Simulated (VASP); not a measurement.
# Au (P6_3/mmc) in VASP: a series of runs

Au is run at these levels: PBEsol; tasks: electric field gradients.

Program: VASP 6.6.1. These are calculated values, not measurements. Logs are shortened: lines on timing, memory, paths and dates and some standing lists are left out, and cuts for length are marked.

## (1) The cell of the first run

The structure is hexagonal, space group P6_3/mmc (No. 194). Conventional cell: a = 2.900 Å, b = 2.900 Å, c = 4.782 Å, α = 90.00°, β = 90.00°, γ = 120.00°. Au (site symmetry -6m2) has 12 Au at 2.90 to 2.92 Å within 3.8 Å.

This isn't the form of Au at room conditions, which is fcc.

## (2) Electric field gradients, PBEsol (zz strain of -2 %)

File INCAR:

```
PREC = Accurate
ENCUT = 400
EDIFF = 1E-8
ISMEAR = -1
SIGMA = 0.03
LREAL = F
LASPH = T
NELM = 120
ALGO = Normal
ISIF = 2
LWAVE = F
LCHARG = F
GGA = PS
LEFG = T
NBANDS = 18
GGA_COMPAT = F
```

File KPOINTS:

```
regular mesh
0
Gamma
  14 14 8
```

File POSCAR:

```
Au
1.0
    2.8999984104      0.0000000000      0.0000000000
   -1.4499992052      2.5114722944      0.0000000000
    0.0000000000      0.0000000000      4.7824000000
Au
2
Direct
    0.3333333333      0.6666666667      0.7500000000
    0.6666666667      0.3333333333      0.2500000000
```

Potentials or basis: VASP PAW PBE potentials, release 64 (Au).

Run with:

```console
> cat potpaw_PBE.64/Au/POTCAR > POTCAR
> mpirun -np 1 vasp_std > vasp.out
```

OUTCAR:

```text
PREC = Accurate
   ENCUT = 400
   EDIFF = 1E-8
   ISMEAR = -1
   LREAL = F
   LASPH = T
   NELM = 120
   ISIF = 2
   GGA = PS

 ion  position               nearest neighbor table
   1  0.333  0.667  0.750-   2 2.92   2 2.92   2 2.92   2 2.92   2 2.92   2 2.92
   2  0.667  0.333  0.250-   1 2.92   1 2.92   1 2.92   1 2.92   1 2.92   1 2.92

  LATTYP: Found a hexagonal cell.
 ALAT       =     2.8999984104
 C/A-ratio  =     1.6491043522

  Lattice vectors:

 A1 = (   2.8999984104,   0.0000000000,   0.0000000000)
 A2 = (  -1.4499992052,   2.5114722944,   0.0000000000)
 A3 = (   0.0000000000,   0.0000000000,   4.7824000000)

Analysis of symmetry for initial positions (statically):
=====================================================================
 Subroutine PRICEL returns:
 Original cell was already a primitive cell.

 Routine SETGRP: Setting up the symmetry group for a
 hexagonal supercell.

 Subroutine GETGRP returns: Found 24 space group operations
 (whereof 12 operations were pure point group operations)
 out of a pool of 24 trial point group operations.

The static configuration has the point symmetry D_3d.
 The point group associated with its full space group is D_6h.

Analysis of symmetry for dynamics (positions and initial velocities):
=====================================================================
 Subroutine PRICEL returns:
 Original cell was already a primitive cell.

 Routine SETGRP: Setting up the symmetry group for a
 hexagonal supercell.

 Subroutine GETGRP returns: Found 24 space group operations
 (whereof 12 operations were pure point group operations)
 out of a pool of 24 trial point group operations.

The dynamic configuration has the point symmetry D_3d.
 The point group associated with its full space group is D_6h.

 Subroutine INISYM returns: Found 24 space group operations
 (whereof 12 operations are pure point group operations),
 and found     1 'primitive' translations

----------------------------------------------------------------------------------------

                                     Primitive cell

  volume of cell :      34.8315

  direct lattice vectors                    reciprocal lattice vectors
[... 124 lines left out ...]

 number of electron      22.0000001 magnetization

 Free energy of the ion-electron system (eV)
  ---------------------------------------------------
  ext. energy  EPLUGINS =         0.00000000
  ---------------------------------------------------
  free energy    TOTEN  =        -7.81378129 eV

  energy without entropy =       -7.81061407  energy(sigma->0) =       -7.81219768

 E-fermi :   8.8402     XC(G=0): -12.7566

 val. band max:        8.8168219490   @ k =   0.3571   0.1429   0.2500
 cond. band min:       8.8465350997   @ k =   0.4286   0.0714   0.1250
 fundamental gap:      0.0297131507
 Fermi energy:         8.8402189945

 k-point     1 :       0.0000    0.0000    0.0000
  band No.  band energies     occupation
      1      -0.7733      2.00000
      2       1.7494      2.00000
      3       4.2856      2.00000
      4       4.4641      2.00000
      5       4.4641      2.00000
      6       4.7883      2.00000
[... 481 lines left out ...]
      5       4.2560      2.00000
      6       4.4018      2.00000
[... 10 lines left out ...]
     17      19.8714      0.00000
     18      20.1350      0.00000

 [... further k-points ...]

------------------------ aborting loop because EDIFF is reached ----------------------------------------

  FORCE on cell =-STRESS in cart. coord.  units (eV):
  Direction    XX          YY          ZZ          XY          YZ          ZX
  --------------------------------------------------------------------------------------
  -------------------------------------------------------------------------------------
  Total       -0.9124748     -0.9124748     -0.6634635      0.0000000     -0.0000000      0.0000000
  in kB      -41.9719773    -41.9719773    -30.5179666      0.0000000     -0.0000000      0.0000000
  external PRESSURE =     -38.1539737 kB  Pullay stress =       0.0000000 kB

 VOLUME and BASIS-vectors are now :
 -----------------------------------------------------------------------------
  energy-cutoff  :      400.00
  volume of cell :       34.83
      direct lattice vectors                 reciprocal lattice vectors
     2.899998410  0.000000000  0.000000000     0.344827775  0.199086409  0.000000000
    -1.449999205  2.511472294  0.000000000     0.000000000  0.398172818  0.000000000
     0.000000000  0.000000000  4.782400000     0.000000000  0.000000000  0.209100033

 POSITION                                       TOTAL-FORCE (eV/Angst)
 -----------------------------------------------------------------------------------
     -0.00000      1.67431      3.58680        -0.000000      0.000000      0.000000
      1.45000      0.83716      1.19560         0.000000     -0.000000      0.000000
 -----------------------------------------------------------------------------------
    total drift:                               -0.000000      0.000000     -0.000000

  FREE ENERGIE OF THE ION-ELECTRON SYSTEM (eV)
  ---------------------------------------------------
  free  energy   TOTEN  =        -7.8137812904 eV

  energy  without entropy=       -7.8106140683  energy(sigma->0) =       -7.81219768

 Electric field gradients (V/A^2)
---------------------------------------------------------------------
 ion       V_xx      V_yy      V_zz      V_xy      V_xz      V_yz
---------------------------------------------------------------------
   1      -3.366    -3.366     6.732    -0.000     0.000    -0.000
   2      -3.366    -3.366     6.732    -0.000    -0.000     0.000
---------------------------------------------------------------------

 Electric field gradients after diagonalization (V/A^2)
 (convention: |V_zz| > |V_xx| > |V_yy|)
----------------------------------------------------------------------
 ion       V_xx      V_yy      V_zz     asymmetry (V_yy - V_xx)/ V_zz
----------------------------------------------------------------------
   1      -3.367    -3.366     6.732       0.000
   2      -3.367    -3.366     6.732       0.000
----------------------------------------------------------------------

           NMR quadrupolar parameters

 Cq : quadrupolar parameter    Cq=e*Q*V_zz/h
 eta: asymmetry parameters     (V_yy - V_xx)/ V_zz
 Q  : nuclear electric quadrupole moment in mb (millibarn)
----------------------------------------------------------------------
 ion       Cq(MHz)       eta       Q (mb)
----------------------------------------------------------------------
   1       0.016       0.000       1.000
   2       0.016       0.000       1.000
----------------------------------------------------------------------
```

OSZICAR:

```text
N       E                     dE             d eps       ncg     rms          rms(c)
DAV:   1     0.102438925961E+03    0.10244E+03   -0.99134E+03  4336   0.954E+02
DAV:   2    -0.680396885813E+01   -0.10924E+03   -0.10454E+03  4604   0.230E+02
DAV:   3    -0.848867907683E+01   -0.16847E+01   -0.16765E+01  5100   0.289E+01
DAV:   4    -0.849545302606E+01   -0.67739E-02   -0.67734E-02  4822   0.196E+00
DAV:   5    -0.849551375652E+01   -0.60730E-04   -0.60730E-04  4828   0.195E-01    0.126E+01
DAV:   6    -0.785994401917E+01    0.63557E+00   -0.12038E+00  4426   0.100E+01    0.795E+00
DAV:   7    -0.781918615063E+01    0.40758E-01   -0.10563E-01  4868   0.292E+00    0.355E+00
DAV:   8    -0.781380906003E+01    0.53771E-02   -0.89099E-03  4516   0.787E-01    0.439E-01
DAV:   9    -0.781377169770E+01    0.37362E-04   -0.68901E-05  4790   0.729E-02    0.260E-02
DAV:  10    -0.781378078998E+01   -0.90923E-05   -0.26884E-06  4920   0.149E-02    0.581E-03
DAV:  11    -0.781378125717E+01   -0.46719E-06   -0.21325E-07  4834   0.361E-03    0.119E-03
DAV:  12    -0.781378130156E+01   -0.44385E-07   -0.25383E-09  2800   0.434E-04    0.157E-04
DAV:  13    -0.781378129122E+01    0.10339E-07   -0.31079E-10  2286   0.132E-04    0.506E-05
DAV:  14    -0.781378129037E+01    0.84583E-09   -0.42230E-11  2252   0.462E-05
   1 F= -.78137813E+01 E0= -.78121977E+01  d E =-.316722E-02
```

stdout:

```text
POSCAR found type information on POSCAR Au
 POSCAR found :  1 types and       2 ions
 scaLAPACK will be used
 -----------------------------------------------------------------------------
|                                                                             |
|                                                                             |
|     You enforced a specific xc type in the INCAR file but a different       |
|     I HOPE YOU KNOW WHAT YOU ARE DOING!                                     |
|                                                                             |
 -----------------------------------------------------------------------------

 LDA part: xc-table for (Slater+PW92), standard interpolation
 POSCAR, INCAR and KPOINTS ok, starting setup
 FFT: planning ... GRIDC
 FFT: planning ... GRID_SOFT
 FFT: planning ... GRID
 WAVECAR not read
 entering main loop
ion   1

ion   2
```

Wall time 57 s (1 thread of Intel Xeon 8481C, shared host); peak memory 0.16 GiB.

What came out:

```yaml
Free_energy: -7.8138 eV
Pressure: -3.8 GPa
Band_gap_on_the_k_mesh: zero (bands 11 and 12 overlap by 6.35 eV)
Largest_electric_field_gradient_by_atom: Au +6.7 V/Å²
```

Stress tensor (GPa, compression positive):
```
-4.20  0.00  0.00
 0.00 -4.20  0.00
 0.00  0.00 -3.05
```

Electric field gradients, principal values (V/Å²):
| atom | least | middle | greatest (by size) |
| --- | --- | --- | --- |
| 1 Au | -3.366 | -3.367 | 6.732 |
| 2 Au | -3.366 | -3.367 | 6.732 |

Caveat: the cell differs from its parent crystal (zz strain of -2 %); the cell stands under tension; without QUAD_EFG the Cq values of the log hold for a quadrupole moment of 1 mb, not for the nuclei; the PAW data sets were made with another functional, which shifts forces and pressure a little; spin-orbit coupling is left out, which moves the levels of the heavy elements.

## (3) Electric field gradients, PBEsol (zz strain of -1 %)

File INCAR:

```
  PREC = Accurate
  ENCUT = 400
  EDIFF = 1E-8
  ISMEAR = -1
  SIGMA = 0.03
  LREAL = False
  LASPH = True
  NELM = 120
  ALGO = Normal
  ISIF = 2
  LWAVE = False
  LCHARG = False
  GGA = PS
  LEFG = True
  NBANDS = 18
  GGA_COMPAT = False
```

File KPOINTS:

```
Automatic mesh
0
Gamma
  14 14 8
```

POSCAR, as its differences from that of step 2:

```diff
@@ -4,3 +4,3 @@
    -1.4499992052      2.5114722944      0.0000000000
-    0.0000000000      0.0000000000      4.7824000000
+    0.0000000000      0.0000000000      4.8312000000
 Au
```

Potentials or basis: VASP PAW PBE potentials, release 64 (Au).

Run with:

```console
> cat potpaw_PBE.64/Au/POTCAR > POTCAR
> mpirun -np 1 vasp_std > vasp.out
```

OUTCAR:

```text
PREC = Accurate
   ENCUT = 400
   EDIFF = 1E-8
   ISMEAR = -1
   LREAL = False
   LASPH = True
   NELM = 120
   ISIF = 2
   GGA = PS

 ion  position               nearest neighbor table
   1  0.333  0.667  0.750-   2 2.94   2 2.94   2 2.94   2 2.94   2 2.94   2 2.94
   2  0.667  0.333  0.250-   1 2.94   1 2.94   1 2.94   1 2.94   1 2.94   1 2.94

  LATTYP: Found a hexagonal cell.
 ALAT       =     2.8999984104
 C/A-ratio  =     1.6659319476

  Lattice vectors:

 A1 = (   2.8999984104,   0.0000000000,   0.0000000000)
 A2 = (  -1.4499992052,   2.5114722944,   0.0000000000)
 A3 = (   0.0000000000,   0.0000000000,   4.8312000000)

Analysis of symmetry for initial positions (statically):
=====================================================================
 Subroutine PRICEL returns:
 Original cell was already a primitive cell.

 Routine SETGRP: Setting up the symmetry group for a
[... 695 lines left out ...]
  energy-cutoff  :      400.00
  volume of cell :       35.19
      direct lattice vectors                 reciprocal lattice vectors
     2.899998410  0.000000000  0.000000000     0.344827775  0.199086409  0.000000000
    -1.449999205  2.511472294  0.000000000     0.000000000  0.398172818  0.000000000
     0.000000000  0.000000000  4.831200000     0.000000000  0.000000000  0.206987912

 POSITION                                       TOTAL-FORCE (eV/Angst)
 -----------------------------------------------------------------------------------
     -0.00000      1.67431      3.62340         0.000000     -0.000000      0.000000
      1.45000      0.83716      1.20780        -0.000000      0.000000      0.000000
 -----------------------------------------------------------------------------------
    total drift:                               -0.000000      0.000000     -0.000000

  FREE ENERGIE OF THE ION-ELECTRON SYSTEM (eV)
  ---------------------------------------------------
  free  energy   TOTEN  =        -7.8047859119 eV

  energy  without entropy=       -7.8014067439  energy(sigma->0) =       -7.80309633

 Electric field gradients (V/A^2)
---------------------------------------------------------------------
 ion       V_xx      V_yy      V_zz      V_xy      V_xz      V_yz
---------------------------------------------------------------------
   1      -9.156    -9.156    18.312    -0.000     0.000    -0.000
   2      -9.156    -9.156    18.312    -0.000    -0.000     0.000
---------------------------------------------------------------------

 Electric field gradients after diagonalization (V/A^2)
 (convention: |V_zz| > |V_xx| > |V_yy|)
----------------------------------------------------------------------
 ion       V_xx      V_yy      V_zz     asymmetry (V_yy - V_xx)/ V_zz
----------------------------------------------------------------------
   1      -9.157    -9.156    18.312       0.000
   2      -9.157    -9.156    18.312       0.000
----------------------------------------------------------------------

           NMR quadrupolar parameters

 Cq : quadrupolar parameter    Cq=e*Q*V_zz/h
 eta: asymmetry parameters     (V_yy - V_xx)/ V_zz
 Q  : nuclear electric quadrupole moment in mb (millibarn)
----------------------------------------------------------------------
 ion       Cq(MHz)       eta       Q (mb)
----------------------------------------------------------------------
   1       0.044       0.000       1.000
   2       0.044       0.000       1.000
----------------------------------------------------------------------
```

OSZICAR:

```text
N       E                     dE             d eps       ncg     rms          rms(c)
DAV:   1     0.101689717483E+03    0.10169E+03   -0.99589E+03  4338   0.954E+02
DAV:   2    -0.684346787974E+01   -0.10853E+03   -0.10387E+03  4590   0.229E+02
DAV:   3    -0.848028309344E+01   -0.16368E+01   -0.16286E+01  5096   0.284E+01
DAV:   4    -0.848697214475E+01   -0.66891E-02   -0.66885E-02  4818   0.195E+00
DAV:   5    -0.848703343024E+01   -0.61285E-04   -0.61285E-04  4830   0.195E-01    0.123E+01
DAV:   6    -0.784906653621E+01    0.63797E+00   -0.12248E+00  4454   0.101E+01    0.775E+00
DAV:   7    -0.781003653789E+01    0.39030E-01   -0.99531E-02  4846   0.282E+00    0.355E+00
DAV:   8    -0.780481390810E+01    0.52226E-02   -0.81160E-03  4540   0.746E-01    0.431E-01
DAV:   9    -0.780477616541E+01    0.37743E-04   -0.69691E-05  4720   0.735E-02    0.258E-02
DAV:  10    -0.780478539199E+01   -0.92266E-05   -0.27668E-06  4932   0.151E-02    0.683E-03
DAV:  11    -0.780478586796E+01   -0.47597E-06   -0.18977E-07  4852   0.335E-03    0.113E-03
DAV:  12    -0.780478591975E+01   -0.51789E-07   -0.24440E-09  2762   0.428E-04    0.169E-04
DAV:  13    -0.780478591186E+01    0.78865E-08   -0.32337E-10  2292   0.134E-04
   1 F= -.78047859E+01 E0= -.78030963E+01  d E =-.337917E-02
```

stdout:

```text
POSCAR found type information on POSCAR Au
 POSCAR found :  1 types and       2 ions
 scaLAPACK will be used
 -----------------------------------------------------------------------------
|                                                                             |
|                                                                             |
|     You enforced a specific xc type in the INCAR file but a different       |
|     I HOPE YOU KNOW WHAT YOU ARE DOING!                                     |
|                                                                             |
 -----------------------------------------------------------------------------

 LDA part: xc-table for (Slater+PW92), standard interpolation
 POSCAR, INCAR and KPOINTS ok, starting setup
 FFT: planning ... GRIDC
 FFT: planning ... GRID_SOFT
 FFT: planning ... GRID
 WAVECAR not read
 entering main loop
ion   1

ion   2
```

Run time: 61 s. Hardware: 1 thread of Intel Xeon 8481C, shared host; peak memory 0.17 GiB.

What came out:

| Quantity | Value |
| --- | --- |
| Free energy | -7.8048 eV |
| Pressure | -5.3 GPa |
| Band gap on the k mesh | zero (bands 11 and 12 overlap by 6.32 eV) |
| Largest electric field gradient by atom | Au +18.3 V/Å² |

Levels at points of the mesh, in eV from the Fermi level:
```tsv
k point	band 7	band 8	band 9	band 10	band 11	band 12	band 13	band 14	band 15	band 16
(0.00, 0.00, 0.00)	-4.05	-3.44	-3.44	-2.10	-2.10	-0.97	2.65	14.57	15.84	16.76
(0.50, 0.00, 0.00)	-3.56	-1.86	-1.82	-1.64	0.36	1.49	5.72	7.18	7.22	10.15
(0.00, 0.00, 0.50)	-4.41	-4.41	-2.54	-2.54	-2.54	-2.54	10.60	10.60	14.85	14.85
(0.50, 0.00, 0.50)	-2.32	-2.32	-1.71	-1.71	0.51	0.51	3.80	3.80	13.20	13.20
```

Electric field gradients, principal values (V/Å²):
| atom | least | middle | greatest (by size) |
| --- | --- | --- | --- |
| 1 Au | -9.156 | -9.157 | 18.312 |
| 2 Au | -9.156 | -9.157 | 18.312 |

Caveat: the cell differs from its parent crystal (zz strain of -1 %); the cell stands under tension; without QUAD_EFG the Cq values of the log hold for a quadrupole moment of 1 mb, not for the nuclei; the PAW data sets were made with another functional, which shifts forces and pressure a little; spin-orbit coupling is left out, which moves the levels of the heavy elements.

[end of part 1 of 2]

The gap in the log of VASP goes by the Fermi energy; the results here count the filled bands.